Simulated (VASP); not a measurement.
# Na7NbO6 (R3) in VASP: electric field gradients with r2SCAN

Aim: the electric field gradients of Na7NbO6 with r2SCAN.

Program: VASP 6.6.1. These are calculated values, not measurements. Logs are shortened: lines on timing, memory, paths and dates and some standing lists are left out, and cuts for length are marked.

### 1 The cell of the first run

It takes space group R3 (No. 146, trigonal). The conventional cell has a = 6.479 Å, b = 6.479 Å, c = 15.716 Å, α = 90.00°, β = 90.00°, γ = 120.00°. Na (site symmetry 1) has 5 O at 2.29 to 2.97 Å and 4 Na at 2.77 to 3.04 Å and 1 Nb at 3.06 Å within 3.1 Å. Na (site symmetry 1) has 5 O at 2.26 to 2.97 Å and 6 Na at 2.76 to 3.04 Å and 1 Nb at 3.01 Å within 3.1 Å. Na (site symmetry 3) has 6 O at 2.44 to 2.77 Å and 6 Na at 2.76 to 2.77 Å within 3.2 Å. Within 2.7 Å of Nb (site symmetry 3) lie 6 O at 2.04 to 2.11 Å. Within 2.8 Å of O (site symmetry 1) lie 1 Nb at 2.11 Å and 5 Na at 2.26 to 2.44 Å and 1 O at 2.78 Å. Within 2.8 Å of O (site symmetry 1) lie 1 Nb at 2.04 Å and 5 Na at 2.29 to 2.77 Å and 1 O at 2.78 Å.

### 2 Electric field gradients, r2SCAN

The input, POSCAR:

```
Na7NbO6
1.0
    3.2395517652      1.8703560837      5.2385110448
   -3.2395517652      1.8703560837      5.2385110448
    0.0000000000     -3.7407121674      5.2385110448
Na Nb O
7 1 6
Direct
    0.2901030000      0.4998400000      0.8811940000
    0.7525040000      0.5138890000      0.0467270000
    0.5138890000      0.0467270000      0.7525040000
    0.0467270000      0.7525040000      0.5138890000
    0.3428790000      0.3428790000      0.3428790000
    0.8811940000      0.2901030000      0.4998400000
    0.4998400000      0.8811940000      0.2901030000
    0.9965570000      0.9965570000      0.9965570000
    0.1089430000      0.3211200000      0.7842150000
    0.9271400000      0.6612390000      0.1823910000
    0.6612390000      0.1823910000      0.9271400000
    0.1823910000      0.9271400000      0.6612390000
    0.7842150000      0.1089430000      0.3211200000
    0.3211200000      0.7842150000      0.1089430000
```

The input, INCAR.step1:

```
ALGO = Normal ; EDIFF = 1E-4
ENCUT = 520 ; GGA = PE
ISMEAR = -1 ; LASPH = True
LCHARG = False ; LREAL = False
LWAVE = True ; NBANDS = 62
NELM = 60 ; PREC = Accurate
SIGMA = 0.02
```

The input, INCAR.step2:

```
ALGO = Normal ; EDIFF = 1E-8
ENCUT = 520 ; ISIF = 2
ISMEAR = -1 ; ISTART = 1
LASPH = True ; LCHARG = False
LEFG = True ; LMIXTAU = True
LREAL = False ; LWAVE = False
METAGGA = R2SCAN ; NBANDS = 62
NELM = 60 ; PREC = Accurate
SIGMA = 0.02
```

The input, KPOINTS:

```
k-points
0
Gamma
  4 4 4
```

Potentials or basis: VASP PAW PBE potentials, release 64 (Na_pv, Nb_sv, O).

On the command line:

```bash
$ cat potpaw_PBE.64/Na_pv/POTCAR potpaw_PBE.64/Nb_sv/POTCAR potpaw_PBE.64/O/POTCAR > POTCAR
$ cp INCAR.step1 INCAR
$ mpirun -np 1 vasp_std > vasp.out
$ cp INCAR.step2 INCAR
$ mpirun -np 1 vasp_std > vasp.out
```

OUTCAR:

```text
EDIFF = 1E-8
   ENCUT = 520
   ISIF = 2
   ISMEAR = -1
   ISTART = 1
   LASPH = True
   LREAL = False
   METAGGA = R2SCAN
   NELM = 60
   PREC = Accurate

 ion  position               nearest neighbor table
   1  0.290  0.500  0.881-  11 2.29  12 2.30  10 2.33   5 2.77
   2  0.753  0.514  0.047-   9 2.26  13 2.29   5 2.76
   3  0.514  0.047  0.753-  14 2.26   9 2.29   5 2.76
   4  0.047  0.753  0.514-  13 2.26  14 2.29   5 2.76
   5  0.343  0.343  0.343-   4 2.76   3 2.76   2 2.76   7 2.77   6 2.77   1 2.77
   6  0.881  0.290  0.500-  10 2.29  11 2.30  12 2.33   5 2.77
   7  0.500  0.881  0.290-  12 2.29  10 2.30  11 2.33   5 2.77
   8  0.997  0.997  0.997-  11 2.04  10 2.04  12 2.04  14 2.11  13 2.11   9 2.11
   9  0.109  0.321  0.784-   8 2.11   2 2.26   3 2.29
  10  0.927  0.661  0.182-   8 2.04   6 2.29   7 2.30   1 2.33
  11  0.661  0.182  0.927-   8 2.04   1 2.29   6 2.30   7 2.33
  12  0.182  0.927  0.661-   8 2.04   7 2.29   1 2.30   6 2.33
  13  0.784  0.109  0.321-   8 2.11   4 2.26   2 2.29
  14  0.321  0.784  0.109-   8 2.11   3 2.26   4 2.29

  LATTYP: Found a trigonal (rhomboedric) cell.
 ALAT       =     6.4369966200
 COS(alpha) =     0.4934372143

  Lattice vectors:

 A1 = (   3.2395517652,   1.8703560837,   5.2385110448)
 A2 = (  -3.2395517652,   1.8703560837,   5.2385110448)
 A3 = (   0.0000000000,  -3.7407121674,   5.2385110448)

Analysis of symmetry for initial positions (statically):
=====================================================================
 Subroutine PRICEL returns:
 Original cell was already a primitive cell.

 Routine SETGRP: Setting up the symmetry group for a
 trigonal (rhombohedral) supercell.

 Subroutine GETGRP returns: Found  3 space group operations
 (whereof  3 operations were pure point group operations)
 out of a pool of 12 trial point group operations.

The static configuration has the point symmetry C_3 .

Analysis of symmetry for dynamics (positions and initial velocities):
=====================================================================
 Subroutine PRICEL returns:
 Original cell was already a primitive cell.

 Routine SETGRP: Setting up the symmetry group for a
 trigonal (rhombohedral) supercell.

 Subroutine GETGRP returns: Found  3 space group operations
 (whereof  3 operations were pure point group operations)
 out of a pool of 12 trial point group operations.

The dynamic configuration has the point symmetry C_3 .

 Subroutine INISYM returns: Found  3 space group operations
 (whereof  3 operations are pure point group operations),
 and found     1 'primitive' translations

----------------------------------------------------------------------------------------

                                     Primitive cell

  volume of cell :     190.4445

  direct lattice vectors                    reciprocal lattice vectors
     3.239551765  1.870356084  5.238511045     0.154342340  0.089109592  0.063631313
    -3.239551765  1.870356084  5.238511045    -0.154342340  0.089109592  0.063631313
     0.000000000 -3.740712167  5.238511045     0.000000000 -0.178219183  0.063631313

  length of vectors
     6.436996620  6.436996620  6.436996620     0.189238001  0.189238001  0.189238001

  position of ions in fractional coordinates (direct lattice)
     0.290103000  0.499840000  0.881194000
     0.752504000  0.513889000  0.046727000
     0.513889000  0.046727000  0.752504000
     0.046727000  0.752504000  0.513889000
     0.342879000  0.342879000  0.342879000
     0.881194000  0.290103000  0.499840000
     0.499840000  0.881194000  0.290103000
     0.996557000  0.996557000  0.996557000
     0.108943000  0.321120000  0.784215000
     0.927140000  0.661239000  0.182391000
     0.661239000  0.182391000  0.927140000
     0.182391000  0.927140000  0.661239000
     0.784215000  0.108943000  0.321120000
     0.321120000  0.784215000  0.108943000

  ion indices of the primitive-cell ions
   primitive index   ion index
                 1           1
                 2           2
                 3           3
                 4           4
                 5           5
                 6           6
                 7           7
                 8           8
                 9           9
                10          10
                11          11
                12          12
                13          13
                14          14

[... 68 lines left out ...]
   POTIM  = 0.5000    time-step for ionic-motion
   TEBEG  =    0.0;   TEEND  =   0.0 temperature during run
   PSTRESS=    0.0 pullay stress
   NELECT =      98.0000    total number of electrons
   NUPDOWN=      -1.0000    fix difference up-down
   EMIN   =  10.00;   EMAX   =-10.00  energy-range for DOS
   EFERMI =   0.00;   METHOD = LEGACY
   ISMEAR =    -1;   SIGMA  =   0.02  broadening in eV -4-tet -1-fermi 0-gaus
   EFERMI_NEDOS =   21; number of points for ismear=-14 and -15
   IALGO  =     38    algorithm
   IMIX   =      4    mixing-type and parameters
     AMIX     =   0.40;   BMIX     =  1.00
     AMIX_MAG =   1.60;   BMIX_MAG =  1.00
  volume/ion in A,a.u.               =      13.60        91.80
  Fermi-wavevector in a.u.,A,eV,Ry     =   1.311880  2.479094 23.416019  1.721029
  Thomas-Fermi vector in A             =   2.442311
   LORBIT       =      0    0 simple, 1 ext, 2 COOP (PROOUT), +10 PAW based schemes
   METAGGA = R2SCAN    functional components
   LHFCALC =     F    Hartree Fock is set to
   AEXX    =    0.0000 exact exchange contribution
   IVDW    =     0    specifies the selected vdW correction
   LEPSILON=     F    determine dielectric tensor
   LRPA    =     F    only Hartree local field effects (RPA)
 non-spin polarized calculation
  energy-cutoff  :      520.00
  volume of cell :      190.44
 maximum number of plane-waves:      5144
   NGX = 23   NGY = 23   NGZ = 23

 number of electron      97.9999997 magnetization

 Free energy of the ion-electron system (eV)
  ---------------------------------------------------
  ext. energy  EPLUGINS =         0.00000000
  ---------------------------------------------------
  free energy    TOTEN  =      -112.39893178 eV

  energy without entropy =     -112.39893178  energy(sigma->0) =     -112.39893178

 E-fermi :   1.7510     XC(G=0):  -9.9115

 val. band max:        1.1504741224   @ k =   0.5000   0.5000   0.0000
 cond. band min:       4.4511124919   @ k =   0.0000   0.0000   0.0000
 fundamental gap:      3.3006383696
 Fermi energy:         1.7510360067

 k-point     1 :       0.0000    0.0000    0.0000
  band No.  band energies     occupation
      1     -55.2670      2.00000
      2     -30.5626      2.00000
      3     -30.5495      2.00000
      4     -30.5495      2.00000
      5     -22.3650      2.00000
      6     -22.2514      2.00000
[... 885 lines left out ...]
     60      10.8909      0.00000
     61      10.8909      0.00000
 [bands above 61 left out]

------------------------ aborting loop because EDIFF is reached ----------------------------------------

  FORCE on cell =-STRESS in cart. coord.  units (eV):
  Direction    XX          YY          ZZ          XY          YZ          ZX
  --------------------------------------------------------------------------------------
  -------------------------------------------------------------------------------------
  Total       -5.4254838     -5.4254838     -5.2935671     -0.0000042      0.0000000     -0.0000000
  in kB      -45.6436867    -45.6436867    -44.5338936     -0.0000350      0.0000000     -0.0000000
  external PRESSURE =     -45.2737557 kB  Pullay stress =       0.0000000 kB

 VOLUME and BASIS-vectors are now :
 -----------------------------------------------------------------------------
  energy-cutoff  :      520.00
  volume of cell :      190.44
      direct lattice vectors                 reciprocal lattice vectors
     3.239551765  1.870356084  5.238511045     0.154342340  0.089109592  0.063631313
    -3.239551765  1.870356084  5.238511045    -0.154342340  0.089109592  0.063631313
     0.000000000 -3.740712167  5.238511045     0.000000000 -0.178219183  0.063631313

 POSITION                                       TOTAL-FORCE (eV/Angst)
 -----------------------------------------------------------------------------------
     -0.67945     -1.81882      8.75427        -0.023250     -0.048021      0.034407
      0.77301      2.19381      6.87879        -0.001353      0.032982     -0.058673
      1.51340     -1.76635      6.87879         0.029239     -0.015319     -0.058673
     -2.28640     -0.42746      6.87879        -0.027887     -0.017663     -0.058673
      0.00000      0.00000      5.38853         0.000000     -0.000000      0.066275
      1.91487      0.32098      8.75427         0.053213      0.003875      0.034407
     -1.23542      1.49783      8.75427        -0.029962      0.044146      0.034407
      0.00000      0.00000     15.66142         0.000000     -0.000000     -0.176769
     -0.68736     -2.12915      6.36101         0.159358     -0.327860     -0.188897
      0.86140      2.28856      9.27620        -0.219737      0.365696      0.249994
      1.55125     -1.89028      9.27620         0.426570      0.007450      0.249994
     -2.41265     -0.39829      9.27620        -0.206834     -0.373146      0.249994
      2.18758      0.46931      6.36101         0.204256      0.301939     -0.188897
     -1.50022      1.65985      6.36101        -0.363614      0.025922     -0.188897
 -----------------------------------------------------------------------------------
    total drift:                               -0.000000     -0.000000     -0.178464

  FREE ENERGIE OF THE ION-ELECTRON SYSTEM (eV)
  ---------------------------------------------------
  free  energy   TOTEN  =      -112.3989317833 eV

  energy  without entropy=     -112.3989317833  energy(sigma->0) =     -112.39893178

 Electric field gradients (V/A^2)
---------------------------------------------------------------------
 ion       V_xx      V_yy      V_zz      V_xy      V_xz      V_yz
---------------------------------------------------------------------
   1     -18.886    12.993     5.893     1.167     2.621    -6.785
   2     -14.234     9.721     4.513    -7.511     3.088    -2.940
   3      10.237   -14.750     4.513    -6.617    -4.090    -1.204
   4      -2.772    -1.741     4.513    14.128     1.003     4.144
   5      -7.707    -7.707    15.414     0.000    -0.000    -0.000
   6       6.034   -11.927     5.893    13.221     4.566     5.662
   7       4.012    -9.906     5.893   -14.388    -7.186     1.123
   8      -9.549    -9.549    19.099    -0.000     0.000     0.000
   9      -5.021     8.785    -3.763   -13.824     4.455    14.511
  10      -7.598     9.313    -1.714    -5.616    -5.243     2.695
  11       9.949    -8.234    -1.714    -4.515     4.955     3.193
  12       0.221     1.493    -1.714    10.131     0.288    -5.888
  13      -6.639    10.402    -3.763    12.890   -14.795    -3.397
  14      17.305   -13.542    -3.763     0.934    10.340   -11.114
---------------------------------------------------------------------

 Electric field gradients after diagonalization (V/A^2)
 (convention: |V_zz| > |V_xx| > |V_yy|)
----------------------------------------------------------------------
 ion       V_xx      V_yy      V_zz     asymmetry (V_yy - V_xx)/ V_zz
----------------------------------------------------------------------
   1      17.104     2.170   -19.274       0.775
   2      13.427     3.192   -16.619       0.616
   3      13.427     3.192   -16.619       0.616
   4      13.427     3.192   -16.619       0.616
   5      -7.707    -7.707    15.414       0.000
   6      17.104     2.170   -19.274       0.775
   7      17.104     2.170   -19.274       0.775
   8      -9.549    -9.549    19.099       0.000
   9      21.884     0.040   -21.925       0.996
  10     -11.324    -0.958    12.282       0.844
  11     -11.324    -0.958    12.282       0.844
  12     -11.324    -0.958    12.282       0.844
  13      21.884     0.040   -21.925       0.996
  14      21.884     0.040   -21.925       0.996
----------------------------------------------------------------------

           NMR quadrupolar parameters

 Cq : quadrupolar parameter    Cq=e*Q*V_zz/h
 eta: asymmetry parameters     (V_yy - V_xx)/ V_zz
 Q  : nuclear electric quadrupole moment in mb (millibarn)
----------------------------------------------------------------------
 ion       Cq(MHz)       eta       Q (mb)
----------------------------------------------------------------------
   1      -0.047       0.775       1.000
   2      -0.040       0.616       1.000
   3      -0.040       0.616       1.000
   4      -0.040       0.616       1.000
   5       0.037       0.000       1.000
   6      -0.047       0.775       1.000
   7      -0.047       0.775       1.000
   8       0.046       0.000       1.000
   9      -0.053       0.996       1.000
  10       0.030       0.844       1.000
  11       0.030       0.844       1.000
  12       0.030       0.844       1.000
  13      -0.053       0.996       1.000
  14      -0.053       0.996       1.000
----------------------------------------------------------------------
```

Wall time 14 min (1 thread of Intel Xeon Platinum 8259CL at 2.50GHz (Skylake/Cascade Lake), shared host); peak memory 0.44 GiB.

What came out:

| Property | Result |
| --- | --- |
| Free energy | -112.3989 eV |
| Pressure | -4.5 GPa |
| Largest force | 0.494 eV/Å |
| Band gap on the k mesh | 3.30 eV (least direct gap 3.41 eV) |
| Largest electric field gradient by atom | Na -19.3, -16.6, +15.4 (each value once); Nb +19.1; O -21.9, +12.3 (each value once) V/Å² |

Forces on the atoms (eV/Å):
```
Na  -0.023 -0.048  0.034
Na  -0.001  0.033 -0.059
Na   0.029 -0.015 -0.059
Na  -0.028 -0.018 -0.059
Na   0.000  0.000  0.066
Na   0.053  0.004  0.034
Na  -0.030  0.044  0.034
Nb   0.000  0.000 -0.177
O    0.159 -0.328 -0.189
O   -0.220  0.366  0.250
O    0.427  0.007  0.250
O   -0.207 -0.373  0.250
O    0.204  0.302 -0.189
O   -0.364  0.026 -0.189
```

Levels at points of the mesh, in eV from the valence-band top:
```csv
k point,band 47,band 48,band 49,band 50,band 51,band 52
"(0.00, 0.00, 0.00)",-0.12,-0.12,-0.11,3.30,4.02,4.07
"(0.50, 0.00, 0.00)",-0.15,-0.09,-0.03,3.73,4.10,4.22
"(0.50, 0.50, 0.00)",-0.18,-0.12,0.00,3.67,3.98,4.27
"(0.50, 0.50, 0.50)",-0.29,-0.10,-0.10,3.77,4.17,4.17
```

Electric field gradients, principal values (V/Å²):
| atom | least | middle | greatest (by size) |
| --- | --- | --- | --- |
| 1 Na | 2.170 | 17.104 | -19.274 |
| 2 Na | 3.192 | 13.427 | -16.619 |
| 3 Na | 3.192 | 13.427 | -16.619 |
| 4 Na | 3.192 | 13.427 | -16.619 |
| 5 Na | -7.707 | -7.707 | 15.414 |
| 6 Na | 2.170 | 17.104 | -19.274 |
| 7 Na | 2.170 | 17.104 | -19.274 |
| 8 Nb | -9.549 | -9.549 | 19.099 |
| 9 O | 0.040 | 21.884 | -21.925 |
| 10 O | -0.958 | -11.324 | 12.282 |
| 11 O | -0.958 | -11.324 | 12.282 |
| 12 O | -0.958 | -11.324 | 12.282 |
| 13 O | 0.040 | 21.884 | -21.925 |
| 14 O | 0.040 | 21.884 | -21.925 |

Caveat: the cell stands under tension; without QUAD_EFG the Cq values of the log hold for a quadrupole moment of 1 mb, not for the nuclei; the PAW data sets were made with another functional, which shifts forces and pressure a little. A k mesh can miss the band edges.
